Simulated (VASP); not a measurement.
Set up this calculation in VASP 6.6.1, as the native input.

* Task: single point
* Functional: PBE
* Potentials or basis: VASP PAW PBE potentials, release 64 (Ti_sv, Te, Mo_sv)
* Cutoff: 500 eV
* k mesh: 3 × 3 × 5
* Occupations: gaussian, width 0.2 eV
* Spin: no spin polarisation
* Dipole correction: no
* Further INCAR settings: ALGO = Normal; EDIFF = 1e-06; NBANDS = 51

The structure of Ti3Te3Mo2 lies in POSCAR:

```
Ti3Te3Mo2
1.0
    7.4645968080     -0.0000000028      0.0000000000
   -3.7322984016      6.4645304661      0.0000000000
    0.0000000000      0.0000000000      3.4735773116
Ti Te Mo
3 3 2
Direct
    0.4405852536      0.0000000000      0.5000000000
    0.5594147464      0.5594147464      0.5000000000
    0.0000000000      0.4405852536      0.5000000000
    0.7345802669      0.0000000000      0.0000000000
    0.2654197331      0.2654197331      0.0000000000
    0.0000000000      0.7345802669      0.0000000000
    0.3333333333      0.6666666667      0.0000000000
    0.6666666667      0.3333333333      0.0000000000
```

The cell was generated, and may not be a known phase.

One way to write it, as run:

INCAR

```
PREC = Accurate ; ENCUT = 500
EDIFF = 1E-6 ; ISMEAR = 0
SIGMA = 0.2 ; LREAL = False
LASPH = True ; NELM = 120
ALGO = Normal ; ISIF = 2
LWAVE = False ; LCHARG = False
GGA = PE ; NBANDS = 51
GGA_COMPAT = False
```

KPOINTS

```
Automatic mesh
0
Gamma
  3 3 5
```

Potentials or basis: VASP PAW PBE potentials, release 64 (Ti_sv, Te, Mo_sv).

Command:

```console
$ cat potpaw_PBE.64/Ti_sv/POTCAR potpaw_PBE.64/Te/POTCAR potpaw_PBE.64/Mo_sv/POTCAR > POTCAR
$ mpirun -np 1 vasp_std > vasp.out
```

It gave:

The pressure is -0.3 GPa, the largest force is 0.065 eV/Å and the band gap on the k mesh is zero (bands 41 and 42 overlap by 1.06 eV).

Caveat: the k points lie up to 0.36 Å⁻¹ apart, too coarse for converged energies and pressures of a metal; spin-orbit coupling is left out, which moves the levels of the heavy elements.

It took 2.4 min on 1 thread of Intel Xeon 8481C (shared host), peak memory 0.3 GiB.
